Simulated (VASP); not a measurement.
# Cr (Im-3m) in VASP: single point with PBE

Aim: the single point of Cr with PBE.

All numbers are computed with VASP 6.6.1; they aren't measurements. Logs are shortened: lines on timing, memory, paths and dates and some standing lists are left out, and cuts for length are marked.

## 1. The cell of the first run

Symmetry: Im-3m, No. 229, cubic system. The conventional cell has a = 3.021 Å, b = 3.021 Å, c = 3.021 Å, α = 90.00°, β = 90.00°, γ = 90.00°. Within 3.5 Å of Cr (site symmetry m-3m) lie 14 Cr at 2.62 to 3.02 Å.

## 2. Single point, PBE (W replaced by Cr, lengths x 0.915, strained)

INCAR

```
  PREC = Accurate
  ENCUT = 520
  EDIFF = 1E-6
  ISMEAR = 0
  SIGMA = 0.1
  LREAL = F
  LASPH = T
  NELM = 60
  ALGO = Normal
  ISIF = 2
  LWAVE = F
  LCHARG = F
  GGA = PE
  NBANDS = 12
```

KPOINTS

```
Automatic mesh
0
Gamma
  20 20 20
```

POSCAR

```
Cr
1.0
   -1.5104772795      1.5104772795      1.5104772795
    1.5104772795     -1.5104772795      1.5104772795
    1.5104772795      1.5104772795     -1.5104772795
Cr
1
Direct
    0.0000000000      0.0000000000      0.0000000000
```

Potentials or basis: VASP PAW PBE potentials, release 64 (Cr_pv).

On the command line:

```bash
> cat potpaw_PBE.64/Cr_pv/POTCAR > POTCAR
> mpirun -np 1 vasp_std > vasp.out
```

OUTCAR:

```text
PREC = Accurate
   ENCUT = 520
   EDIFF = 1E-6
   ISMEAR = 0
   LREAL = F
   LASPH = T
   NELM = 60
   ISIF = 2
   GGA = PE

 ion  position               nearest neighbor table
   1  0.000  0.000  0.000-

  LATTYP: Found a body centered cubic cell.
 ALAT       =     3.0209545590

  Lattice vectors:

 A1 = (  -1.5104772795,   1.5104772795,   1.5104772795)
 A2 = (   1.5104772795,  -1.5104772795,   1.5104772795)
 A3 = (   1.5104772795,   1.5104772795,  -1.5104772795)

Analysis of symmetry for initial positions (statically):
=====================================================================
 Subroutine PRICEL returns:
 Original cell was already a primitive cell.

 Routine SETGRP: Setting up the symmetry group for a
 body centered cubic supercell.

 Subroutine GETGRP returns: Found 48 space group operations
 (whereof 48 operations were pure point group operations)
 out of a pool of 48 trial point group operations.

The static configuration has the point symmetry O_h .

Analysis of symmetry for dynamics (positions and initial velocities):
=====================================================================
 Subroutine PRICEL returns:
 Original cell was already a primitive cell.

 Routine SETGRP: Setting up the symmetry group for a
 body centered cubic supercell.

 Subroutine GETGRP returns: Found 48 space group operations
 (whereof 48 operations were pure point group operations)
 out of a pool of 48 trial point group operations.

The dynamic configuration has the point symmetry O_h .

 Subroutine INISYM returns: Found 48 space group operations
 (whereof 48 operations are pure point group operations),
 and found     1 'primitive' translations

----------------------------------------------------------------------------------------

                                     Primitive cell

  volume of cell :      13.7849

  direct lattice vectors                    reciprocal lattice vectors
    -1.510477280  1.510477280  1.510477280     0.000000000  0.331021199  0.331021199
     1.510477280 -1.510477280  1.510477280     0.331021199  0.000000000  0.331021199
     1.510477280  1.510477280 -1.510477280     0.331021199  0.331021199  0.000000000

  length of vectors
     2.616223392  2.616223392  2.616223392     0.468134669  0.468134669  0.468134669

  position of ions in fractional coordinates (direct lattice)
     0.000000000  0.000000000  0.000000000

  ion indices of the primitive-cell ions
   primitive index   ion index
                 1           1

----------------------------------------------------------------------------------------

 KPOINTS: Automatic mesh

Automatic generation of k-mesh.
 Grid dimensions read from file:
 generate k-points for:   20   20   20

 Generating k-lattice:

  Cartesian coordinates                     Fractional coordinates (reciprocal lattice)
     0.000000000  0.016551060  0.016551060     0.050000000  0.000000000  0.000000000
     0.016551060  0.000000000  0.016551060     0.000000000  0.050000000  0.000000000
     0.016551060  0.016551060  0.000000000     0.000000000  0.000000000  0.050000000

  Length of vectors
     0.023406733  0.023406733  0.023406733

  Shift w.r.t. Gamma in fractional coordinates (k-lattice)
     0.000000000  0.000000000  0.000000000

 Subroutine IBZKPT returns following result:
 ===========================================

 Found    256 irreducible k-points:

 Following reciprocal coordinates:
            Coordinates               Weight
  0.000000  0.000000  0.000000      1.000000
  0.050000  0.000000  0.000000     12.000000
  0.100000  0.000000  0.000000     12.000000
  0.150000  0.000000  0.000000     12.000000
  0.200000  0.000000  0.000000     12.000000
  0.250000  0.000000  0.000000     12.000000
[... 16 lines left out ...]
  0.200000  0.100000  0.000000     48.000000
  0.250000  0.100000  0.000000     48.000000
 [... further k-points ...]
   k-points           NKPTS =    256   k-points in BZ     NKDIM =    256   number of bands    NBANDS=     12
   number of dos      NEDOS =    301   number of ions     NIONS =      1
   total plane-waves  NPLWV =   8000
   dimension x,y,z NGX =    20 NGY =   20 NGZ =   20
   dimension x,y,z NGXF=    40 NGYF=   40 NGZF=   40
   ions per type =               1
   NGX,Y,Z   is equivalent  to a cutoff of  12.71, 12.71, 12.71 a.u.
   NGXF,Y,Z  is equivalent  to a cutoff of  25.42, 25.42, 25.42 a.u.
 SYSTEM =  unknown system
   PREC   = accura    normal or accurate (medium, high low for compatibility)
   ISTART =      0    job   : 0-new  1-cont  2-samecut
   ICHARG =      2    charge: 1-file 2-atom 10-const
   ISPIN  =      1    spin polarized calculation?
   LNONCOLLINEAR =      F non collinear calculations
   LSORBIT =      F    spin-orbit coupling
   LASPH  =      T    aspherical Exc in radial PAW
   ENCUT  =  520.0 eV  38.22 Ry    6.18 a.u.   4.86  4.86  4.86*2*pi/ulx,y,z
   NELM   =     60;   NELMIN=  2; NELMDL= -5     # of ELM steps
   EDIFF  = 0.1E-05   stopping-criterion for ELM
   LREAL  =      F    real-space projection
   EDIFFG = 0.1E-04   stopping-criterion for IOM
   NSW    =      0    number of steps for IOM
   IBRION =     -1    ionic relax: 0-MD 1-quasi-New 2-CG
   NFREE  =      0    steps in history (QN), initial steepest desc. (CG)
   ISIF   =      2    stress and relaxation
   ISYM   =      2    0-nonsym 1-usesym 2-fastsym
   POTIM  = 0.5000    time-step for ionic-motion
   TEBEG  =    0.0;   TEEND  =   0.0 temperature during run
   PSTRESS=    0.0 pullay stress
   NELECT =      12.0000    total number of electrons
   NUPDOWN=      -1.0000    fix difference up-down
   EMIN   =  10.00;   EMAX   =-10.00  energy-range for DOS
   EFERMI =   0.00;   METHOD = LEGACY
   ISMEAR =     0;   SIGMA  =   0.10  broadening in eV -4-tet -1-fermi 0-gaus
   EFERMI_NEDOS =   21; number of points for ismear=-14 and -15
   IALGO  =     38    algorithm
   IMIX   =      4    mixing-type and parameters
     AMIX     =   0.40;   BMIX     =  1.00
     AMIX_MAG =   1.60;   BMIX_MAG =  1.00
  volume/ion in A,a.u.               =      13.78        93.02
  Fermi-wavevector in a.u.,A,eV,Ry     =   1.563151  2.953928 33.245052  2.443442
  Thomas-Fermi vector in A             =   2.665965
   LORBIT       =      0    0 simple, 1 ext, 2 COOP (PROOUT), +10 PAW based schemes
   GGA     = PE    functional components
   LHFCALC =     F    Hartree Fock is set to
   AEXX    =    0.0000 exact exchange contribution
   IVDW    =     0    specifies the selected vdW correction
   LEPSILON=     F    determine dielectric tensor
   LRPA    =     F    only Hartree local field effects (RPA)
 non-spin polarized calculation
 Gauss-broadening in eV      SIGMA  =   0.10
  energy-cutoff  :      520.00
  volume of cell :       13.78
 maximum number of plane-waves:       384
   NGX =  9   NGY =  9   NGZ =  9

 number of electron      11.9999987 magnetization

 Free energy of the ion-electron system (eV)
  ---------------------------------------------------
  ext. energy  EPLUGINS =         0.00000000
  ---------------------------------------------------
  free energy    TOTEN  =        -9.25983431 eV

  energy without entropy =       -9.25573096  energy(sigma->0) =       -9.25778263

 E-fermi :   8.6359     XC(G=0): -12.6791

 val. band max:        8.6297121506   @ k =   0.1000   0.0500   0.0500
 cond. band min:       8.6405719810   @ k =  -0.3000   0.3500   0.2000
 fundamental gap:      0.0108598304
 Fermi energy:         8.6358883852

 k-point     1 :       0.0000    0.0000    0.0000
  band No.  band energies     occupation
      1     -34.2956      2.00000
      2     -34.2956      2.00000
      3     -34.2956      2.00000
      4       1.4613      2.00000
      5       7.9172      2.00000
      6       7.9172      2.00000
      7       7.9172      2.00000
      8       9.5481      0.00000
      9       9.5481      0.00000
     10      15.6635      0.00000
     11      29.5500      0.00000
     12      29.5500      0.00000

 k-point     2 :       0.0500    0.0000    0.0000
  band No.  band energies     occupation
      1     -34.3086      2.00000
      2     -34.2997      2.00000
      3     -34.2956      2.00000
      4       1.5558      2.00000
      5       7.8847      2.00000
      6       7.9125      2.00000
      7       7.9755      2.00000
      8       9.5123      0.00000
      9       9.5504      0.00000
     10      15.6635      0.00000
     11      29.2067      0.00000
     12      29.4965      0.00000

 k-point     3 :       0.1000    0.0000    0.0000
  band No.  band energies     occupation
      1     -34.3462      2.00000
      2     -34.3118      2.00000
      3     -34.2957      2.00000
      4       1.8343      2.00000
      5       7.7914      2.00000
      6       7.8909      2.00000
      7       8.1472      2.00000
      8       9.4229      0.00000
      9       9.5580      0.00000
     10      15.6634      0.00000
     11      28.2652      0.00000
     12      29.2638      0.00000
[... 286 lines left out ...]
 k-point    23 :       0.2000    0.1000    0.0000
  band No.  band energies     occupation
      1     -34.5723      2.00000
      2     -34.3808      2.00000
      3     -34.3131      2.00000
      4       3.7663      2.00000
      5       7.2885      2.00000
      6       7.4726      2.00000
      7       9.1866      0.00000
      8       9.4582      0.00000
      9       9.7247      0.00000
     10      15.6625      0.00000
     11      23.4855      0.00000
     12      25.7421      0.00000

 k-point    24 :       0.2500    0.1000    0.0000
  band No.  band energies     occupation
      1     -34.6417      2.00000
      2     -34.4105      2.00000
      3     -34.3140      2.00000
      4       4.4049      2.00000
      5       7.1086      2.00000
      6       7.4566      2.00000
      7       9.2503      0.00000
      8       9.7440      0.00000
      9       9.9892      0.00000
     10      15.6619      0.00000
     11      21.6554      0.00000
     12      24.9956      0.00000

 [... further k-points ...]

------------------------ aborting loop because EDIFF is reached ----------------------------------------

  FORCE on cell =-STRESS in cart. coord.  units (eV):
  Direction    XX          YY          ZZ          XY          YZ          ZX
  --------------------------------------------------------------------------------------
  -------------------------------------------------------------------------------------
  Total       -2.7018776     -2.7018776     -2.7018776      0.0000000     -0.0000000      0.0000000
  in kB     -314.0318350   -314.0318350   -314.0318350      0.0000000     -0.0000000      0.0000000
  external PRESSURE =    -314.0318350 kB  Pullay stress =       0.0000000 kB

 VOLUME and BASIS-vectors are now :
 -----------------------------------------------------------------------------
  energy-cutoff  :      520.00
  volume of cell :       13.78
      direct lattice vectors                 reciprocal lattice vectors
    -1.510477280  1.510477280  1.510477280     0.000000000  0.331021199  0.331021199
     1.510477280 -1.510477280  1.510477280     0.331021199  0.000000000  0.331021199
     1.510477280  1.510477280 -1.510477280     0.331021199  0.331021199  0.000000000

 POSITION                                       TOTAL-FORCE (eV/Angst)
 -----------------------------------------------------------------------------------
      0.00000      0.00000      0.00000        -0.000000     -0.000000     -0.000000
 -----------------------------------------------------------------------------------
    total drift:                                0.000000     -0.000000      0.000000

  FREE ENERGIE OF THE ION-ELECTRON SYSTEM (eV)
  ---------------------------------------------------
  free  energy   TOTEN  =        -9.2598343056 eV

  energy  without entropy=       -9.2557309579  energy(sigma->0) =       -9.25778263
```

It took 1.8 min on 1 thread of AMD EPYC, shared host; peak memory 0.12 GiB.

What came out:

```yaml
Free_energy: -9.2598 eV
Pressure: -31.4 GPa
Band_gap_on_the_k_mesh: zero (bands 6 and 7 overlap by 2.61 eV)
```

Levels at points of the mesh, in eV from the Fermi level:
```
           k point  band 4  band 5  band 6  band 7  band 8  band 9
(0.00, 0.00, 0.00)   -7.17   -0.72   -0.72   -0.72    0.91    0.91
(0.50, 0.00, 0.00)   -3.62   -1.92    0.80    0.88    1.15    2.19
(0.50, 0.50, 0.50)   -3.34   -3.34    1.89    1.89    1.89    7.02
```

Caveat: the cell differs from its parent crystal (W replaced by Cr, lengths x 0.915, strained); the cell stands under tension; an empty level that is flat over the whole mesh can mark a ghost state of the potentials, or a narrow d or f band; the run has no spin polarisation.
